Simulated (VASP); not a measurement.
# La (P6_3/mmc) in VASP: notebook, part 2 of 2

VASP 6.6.1.

**3. Single point, PBE (39.89 Å³/atom)**

This run uses another cell than the first one, of 39.89 Å³/atom.

File INCAR:

```
SYSTEM = La
PREC = Accurate
ENCUT = 520
EDIFF = 1E-6
ISMEAR = 0
SIGMA = 0.1
LREAL = .FALSE.
LASPH = .TRUE.
NELM = 100
ALGO = Fast
ISIF = 2
LWAVE = .FALSE.
LCHARG = .TRUE.
GGA = PE
LELF = .TRUE.
LVHAR = .TRUE.
NBANDS = 18
```

File KPOINTS:

```
regular mesh
0
G
  15 15 8
  0 0 0
```

File POSCAR:

```
La
1.0
    3.8576280961      0.0000000000      0.0000000000
   -1.9288140481      3.3408039295      0.0000000000
    0.0000000000      0.0000000000      6.1898135827
La
2
Direct
    0.3333333333      0.6666666667      0.2500000000
    0.6666666667      0.3333333333      0.7500000000
```

Potentials or basis: VASP PAW PBE potentials, release 64 (La).

Command:

```
$ cat potpaw_PBE.64/La/POTCAR > POTCAR
$ mpirun -np 1 vasp_std > vasp.out
```

OUTCAR:

```text
SYSTEM = La
   PREC = Accurate
   ENCUT = 520
   EDIFF = 1E-6
   ISMEAR = 0
   LREAL = .FALSE.
   LASPH = .TRUE.
   NELM = 100
   ISIF = 2
   GGA = PE

 ion  position               nearest neighbor table
   1  0.333  0.667  0.250-
   2  0.667  0.333  0.750-

  LATTYP: Found a hexagonal cell.
 ALAT       =     3.8576280961
 C/A-ratio  =     1.6045646259

  Lattice vectors:

 A1 = (   3.8576280961,   0.0000000000,   0.0000000000)
 A2 = (  -1.9288140481,   3.3408039295,   0.0000000000)
 A3 = (   0.0000000000,   0.0000000000,   6.1898135827)

Analysis of symmetry for initial positions (statically):
=====================================================================
 Subroutine PRICEL returns:
 Original cell was already a primitive cell.

 Routine SETGRP: Setting up the symmetry group for a
 hexagonal supercell.

 Subroutine GETGRP returns: Found 24 space group operations
 (whereof 12 operations were pure point group operations)
 out of a pool of 24 trial point group operations.

The static configuration has the point symmetry D_3d.
 The point group associated with its full space group is D_6h.

Analysis of symmetry for dynamics (positions and initial velocities):
=====================================================================
 Subroutine PRICEL returns:
 Original cell was already a primitive cell.

 Routine SETGRP: Setting up the symmetry group for a
 hexagonal supercell.

 Subroutine GETGRP returns: Found 24 space group operations
 (whereof 12 operations were pure point group operations)
 out of a pool of 24 trial point group operations.

The dynamic configuration has the point symmetry D_3d.
 The point group associated with its full space group is D_6h.

 Subroutine INISYM returns: Found 24 space group operations
 (whereof 12 operations are pure point group operations),
 and found     1 'primitive' translations

----------------------------------------------------------------------------------------

                                     Primitive cell

  volume of cell :      79.7717

  direct lattice vectors                    reciprocal lattice vectors
     3.857628096  0.000000000  0.000000000     0.259226648  0.149664575  0.000000000
    -1.928814048  3.340803929  0.000000000     0.000000000  0.299329150  0.000000000
     0.000000000  0.000000000  6.189813583     0.000000000  0.000000000  0.161555754

  length of vectors
     3.857628096  3.857628096  6.189813583     0.299329150  0.299329150  0.161555754

  position of ions in fractional coordinates (direct lattice)
     0.333333333  0.666666667  0.250000000
     0.666666667  0.333333333  0.750000000

  ion indices of the primitive-cell ions
   primitive index   ion index
                 1           1
                 2           2

----------------------------------------------------------------------------------------

 KPOINTS: regular mesh

Automatic generation of k-mesh.
 Grid dimensions read from file:
 generate k-points for:   15   15    8

 Generating k-lattice:

  Cartesian coordinates                     Fractional coordinates (reciprocal lattice)
     0.017281777  0.009977638  0.000000000     0.066666667 -0.000000000  0.000000000
     0.000000000  0.019955277  0.000000000     0.000000000  0.066666667  0.000000000
     0.000000000  0.000000000  0.020194469     0.000000000  0.000000000  0.125000000

  Length of vectors
     0.019955277  0.019955277  0.020194469

  Shift w.r.t. Gamma in fractional coordinates (k-lattice)
     0.000000000  0.000000000  0.000000000

 Subroutine IBZKPT returns following result:
 ===========================================

 Found    135 irreducible k-points:

 Following reciprocal coordinates:
            Coordinates               Weight
  0.000000  0.000000  0.000000      1.000000
  0.066667  0.000000  0.000000      6.000000
  0.133333 -0.000000  0.000000      6.000000
  0.200000  0.000000  0.000000      6.000000
  0.266667 -0.000000  0.000000      6.000000
  0.333333  0.000000  0.000000      6.000000
[... 16 lines left out ...]
  0.333333  0.200000  0.000000     12.000000
  0.400000  0.200000  0.000000      6.000000
 [... further k-points ...]
   k-points           NKPTS =    135   k-points in BZ     NKDIM =    135   number of bands    NBANDS=     18
   number of dos      NEDOS =    301   number of ions     NIONS =      2
   total plane-waves  NPLWV =  43200
   dimension x,y,z NGX =    30 NGY =   30 NGZ =   48
   dimension x,y,z NGXF=    60 NGYF=   60 NGZF=   96
   ions per type =               2
   NGX,Y,Z   is equivalent  to a cutoff of  12.93, 12.93, 12.89 a.u.
   NGXF,Y,Z  is equivalent  to a cutoff of  25.86, 25.86, 25.78 a.u.
 SYSTEM =  La
   PREC   = accura    normal or accurate (medium, high low for compatibility)
   ISTART =      0    job   : 0-new  1-cont  2-samecut
   ICHARG =      2    charge: 1-file 2-atom 10-const
   ISPIN  =      1    spin polarized calculation?
   LNONCOLLINEAR =      F non collinear calculations
   LSORBIT =      F    spin-orbit coupling
   LASPH  =      T    aspherical Exc in radial PAW
   ENCUT  =  520.0 eV  38.22 Ry    6.18 a.u.   7.17  7.17 11.51*2*pi/ulx,y,z
   NELM   =    100;   NELMIN=  2; NELMDL= -5     # of ELM steps
   EDIFF  = 0.1E-05   stopping-criterion for ELM
   LREAL  =      F    real-space projection
   EDIFFG = 0.1E-04   stopping-criterion for IOM
   NSW    =      0    number of steps for IOM
   IBRION =     -1    ionic relax: 0-MD 1-quasi-New 2-CG
   NFREE  =      0    steps in history (QN), initial steepest desc. (CG)
   ISIF   =      2    stress and relaxation
   ISYM   =      2    0-nonsym 1-usesym 2-fastsym
   POTIM  = 0.5000    time-step for ionic-motion
   TEBEG  =    0.0;   TEEND  =   0.0 temperature during run
   PSTRESS=    0.0 pullay stress
   NELECT =      22.0000    total number of electrons
   NUPDOWN=      -1.0000    fix difference up-down
   EMIN   =  10.00;   EMAX   =-10.00  energy-range for DOS
   EFERMI =   0.00;   METHOD = LEGACY
   ISMEAR =     0;   SIGMA  =   0.10  broadening in eV -4-tet -1-fermi 0-gaus
   EFERMI_NEDOS =   21; number of points for ismear=-14 and -15
   IALGO  =     68    algorithm
   IMIX   =      4    mixing-type and parameters
     AMIX     =   0.40;   BMIX     =  1.00
     AMIX_MAG =   1.60;   BMIX_MAG =  1.00
  volume/ion in A,a.u.               =      39.89       269.16
  Fermi-wavevector in a.u.,A,eV,Ry     =   1.065613  2.013716 15.449832  1.135531
  Thomas-Fermi vector in A             =   2.201170
   LORBIT       =      0    0 simple, 1 ext, 2 COOP (PROOUT), +10 PAW based schemes
   GGA     = PE    functional components
   LHFCALC =     F    Hartree Fock is set to
   AEXX    =    0.0000 exact exchange contribution
   IVDW    =     0    specifies the selected vdW correction
   LEPSILON=     F    determine dielectric tensor
   LRPA    =     F    only Hartree local field effects (RPA)
 non-spin polarized calculation
 RMM-DIIS sequential band-by-band and
 Gauss-broadening in eV      SIGMA  =   0.10
  energy-cutoff  :      520.00
  volume of cell :       79.77
 maximum number of plane-waves:      2169
 NGX is ok and might be reduce to    30

 number of electron      22.0000002 magnetization

 Free energy of the ion-electron system (eV)
  ---------------------------------------------------
  ext. energy  EPLUGINS =         0.00000000
  ---------------------------------------------------
  free energy    TOTEN  =        -9.70392463 eV

  energy without entropy =       -9.68206405  energy(sigma->0) =       -9.69299434

 E-fermi :   7.1851     XC(G=0):  -9.2765

 val. band max:        7.1837381067   @ k =   0.4000   0.2000   0.5000
 cond. band min:       7.1904685601   @ k =   0.4000   0.0000   0.2500
 fundamental gap:      0.0067304535
 Fermi energy:         7.1850925996

 k-point     1 :       0.0000    0.0000    0.0000
  band No.  band energies     occupation
      1     -25.7768      2.00000
      2     -25.6203      2.00000
      3     -10.0211      2.00000
      4      -9.0663      2.00000
      5      -9.0663      2.00000
      6      -8.9089      2.00000
[... 10 lines left out ...]
     17       8.8020      0.00000
     18       8.8484      0.00000

 k-point     2 :       0.0667    0.0000    0.0000
  band No.  band energies     occupation
      1     -25.7714      2.00000
      2     -25.6179      2.00000
      3     -10.0057      2.00000
      4      -9.1040      2.00000
      5      -9.0784      2.00000
      6      -8.9481      2.00000
[... 10 lines left out ...]
     17       8.8008      0.00000
     18       8.8922      0.00000
[... 442 lines left out ...]
 k-point    24 :       0.4000    0.2000    0.0000
  band No.  band energies     occupation
      1     -25.6167      2.00000
      2     -25.5848      2.00000
      3      -9.8146      2.00000
      4      -9.6274      2.00000
      5      -9.4734      2.00000
      6      -9.4472      2.00000
[... 10 lines left out ...]
     17       8.8554      0.00000
     18       9.0061      0.00000

 [... further k-points ...]
[... 5 lines left out ...]
  --------------------------------------------------------------------------------------
  -------------------------------------------------------------------------------------
  Total       -0.6733885     -0.6733885     -0.6662662      0.0000000      0.0000000      0.0000000
  in kB      -13.5246913    -13.5246913    -13.3816438      0.0000000      0.0000000      0.0000000
  external PRESSURE =     -13.4770088 kB  Pullay stress =       0.0000000 kB

 VOLUME and BASIS-vectors are now :
 -----------------------------------------------------------------------------
  energy-cutoff  :      520.00
  volume of cell :       79.77
      direct lattice vectors                 reciprocal lattice vectors
     3.857628096  0.000000000  0.000000000     0.259226648  0.149664575  0.000000000
    -1.928814048  3.340803929  0.000000000     0.000000000  0.299329150  0.000000000
     0.000000000  0.000000000  6.189813583     0.000000000  0.000000000  0.161555754

 POSITION                                       TOTAL-FORCE (eV/Angst)
 -----------------------------------------------------------------------------------
     -0.00000      2.22720      1.54745        -0.000000      0.000000      0.000000
      1.92881      1.11360      4.64236         0.000000     -0.000000      0.000000
 -----------------------------------------------------------------------------------
    total drift:                               -0.000000      0.000000     -0.000000

  FREE ENERGIE OF THE ION-ELECTRON SYSTEM (eV)
  ---------------------------------------------------
  free  energy   TOTEN  =        -9.7039246260 eV

  energy  without entropy=       -9.6820640457  energy(sigma->0) =       -9.69299434
```

Run time: 13 min. Hardware: 1 thread of Intel Xeon Platinum 8259CL at 2.50GHz (Skylake/Cascade Lake), shared host; peak memory 0.36 GiB.

Results:

```
Free energy            : -9.7039 eV
Pressure               : -1.3 GPa
Band gap on the k mesh : zero (bands 11 and 12 overlap by 1.42 eV)
```

Levels at points of the mesh, in eV from the Fermi level:
```tsv
k point	band 9	band 10	band 11	band 12	band 13	band 14
(0.00, 0.00, 0.00)	-3.19	-1.66	1.10	1.27	1.28	1.46
(0.00, 0.00, 0.50)	-1.92	-1.92	0.57	0.57	1.32	1.32
```

Caveat: spin-orbit coupling is left out, which moves the levels of the heavy elements.

**4. Single point, PBE (41.39 Å³/atom)**

This run uses another cell than the first one, of 41.39 Å³/atom.

File INCAR:

```
SYSTEM = La
  ALGO = Fast
  EDIFF = 1E-6
  ENCUT = 520
  GGA = PE
  ISIF = 2
  ISMEAR = 0
  LASPH = .True.
  LCHARG = .False.
  LREAL = .False.
  LWAVE = .False.
  NBANDS = 18
  NELM = 80
  PREC = Accurate
  SIGMA = 0.1
```

File KPOINTS:

```
k-points
0
Gamma
  15 15 8
  0 0 0
```

File POSCAR:

```
La
1.0
    3.9055538424      0.0000000000      0.0000000000
   -1.9527769212      3.3823088434      0.0000000000
    0.0000000000      0.0000000000      6.2667135400
La
2
Direct
    0.3333333333      0.6666666667      0.2500000000
    0.6666666667      0.3333333333      0.7500000000
```

Command:

```
$ cat potpaw_PBE.64/La/POTCAR > POTCAR
$ mpirun -np 1 vasp_std > vasp.out
```

Run time: 13 min. Hardware: 1 thread of Intel Xeon Platinum 8259CL at 2.50GHz (Skylake/Cascade Lake), shared host; peak memory 0.36 GiB.

It converged, with:

```
Free energy            : -9.6717 eV
Pressure               : -2.1 GPa
Band gap on the k mesh : zero (bands 11 and 12 overlap by 1.37 eV)
```

Stress tensor (GPa, compression positive):
```
-2.09  0.00  0.00
 0.00 -2.09  0.00
 0.00  0.00 -2.16
```

Levels at points of the mesh, in eV from the Fermi level:
| k point | band 8 | band 9 | band 10 | band 11 | band 12 | band 13 | band 14 | band 15 |
| --- | --- | --- | --- | --- | --- | --- | --- | --- |
| (0.00, 0.00, 0.00) | -16.17 | -3.20 | -1.62 | 1.07 | 1.25 | 1.26 | 1.41 | 1.47 |
| (0.00, 0.00, 0.50) | -16.28 | -1.96 | -1.96 | 0.55 | 0.55 | 1.29 | 1.29 | 1.38 |

Caveat: spin-orbit coupling is left out, which moves the levels of the heavy elements.

**5. Relaxation of shape and atoms at fixed volume, PBE (33.11 Å³/atom)**

This run uses another cell than the first one, of 33.11 Å³/atom.

File INCAR:

```
PREC = Accurate
ENCUT = 600
EDIFF = 1E-6
ISMEAR = 0
SIGMA = 0.1
LREAL = F
LASPH = T
NELM = 100
ALGO = Fast
ISIF = 4
LWAVE = F
LCHARG = F
GGA = PE
IBRION = 2
NSW = 50
EDIFFG = -0.01
```

File KPOINTS:

```
Automatic mesh
0
Gamma
  15 15 8
```

File POSCAR:

```
La
1.0
    3.5982081748      0.0000000000      0.0000000000
   -1.7991040874      3.1161396874      0.0000000000
    0.0000000000      0.0000000000      5.9063953974
La
2
Direct
    0.3333333333      0.6666666667      0.2500000000
    0.6666666667      0.3333333333      0.7500000000
```

Command:

```
$ cat potpaw_PBE.64/La/POTCAR > POTCAR
$ mpirun -np 1 vasp_std > vasp.out
```

It took 14 min on 1 thread of Intel Xeon Platinum 8259CL at 2.50GHz (Skylake/Cascade Lake), shared host; peak memory 0.35 GiB.

Results (log left out):

```yaml
Free_energy: -9.6197 eV
Energy_gained_by_relaxing: 0.2 meV/atom
Ionic_steps: 4
Pressure_after_relaxing: 3.8 GPa
Band_gap_on_the_k_mesh: zero (bands 11 and 12 overlap by 1.63 eV)
```

Step by step:
| step | energy change (eV) | largest force (eV/Å) | pressure (GPa) | volume (Å³) |
| --- | --- | --- | --- | --- |
| 1 | 0.0000 | 0.0000 | 3.90 | 66.23 |
| 2 | -0.0002 | 0.0000 | 3.83 | 66.23 |
| 3 | -0.0003 | 0.0000 | 3.82 | 66.23 |
| 4 | -0.0004 | 0.0000 | 3.81 | 66.23 |

Final structure:
```
La
1.0
     3.58564    0.00000    0.00000
    -1.79282    3.10525    0.00000
     0.00000    0.00000    5.94789
La
2
Direct
  0.33333 0.66667 0.25000
  0.66667 0.33333 0.75000
```

Levels at points of the mesh, in eV from the Fermi level:
```tsv
k point	band 9	band 10	band 11	band 12	band 13	band 14
(0.00, 0.00, 0.00)	-3.02	-1.82	1.05	1.47	1.47	1.69
(0.00, 0.00, 0.50)	-1.70	-1.70	0.69	0.69	1.54	1.54
```

Caveat: spin-orbit coupling is left out, which moves the levels of the heavy elements.

**6. Overview**

| task | cell | cutoff (eV) | gap on the mesh (eV) | pressure (GPa) |
| --- | --- | --- | --- | --- |
| single point | a = 3.750, b = 3.750, c = 6.070 Å, angles 90.0, 90.0, 120.0°, 2 atoms | 520 | none | 0.5 |
| single point | a = 3.858, b = 3.858, c = 6.190 Å, angles 90.0, 90.0, 120.0°, 2 atoms | 520 | none | -1.3 |
| single point | a = 3.906, b = 3.906, c = 6.267 Å, angles 90.0, 90.0, 120.0°, 2 atoms | 520 | none | -2.1 |
| relaxation of shape and atoms at fixed volume | relaxed from a = 3.598, b = 3.598, c = 5.906 Å, angles 90.0, 90.0, 120.0°, 2 atoms | 600 | none | 3.8 |

Alike in all rows: level PBE; potentials or basis VASP PAW PBE potentials, release 64 (La); no spin polarisation; k mesh 15 × 15 × 8; smearing gaussian 0.1 eV.

Caveats: spin-orbit coupling is left out, which moves the levels of the heavy elements.

Absolute energies hang on the potentials; compare differences alone.

The gap in the log of VASP goes by the Fermi energy; the results here count the filled bands.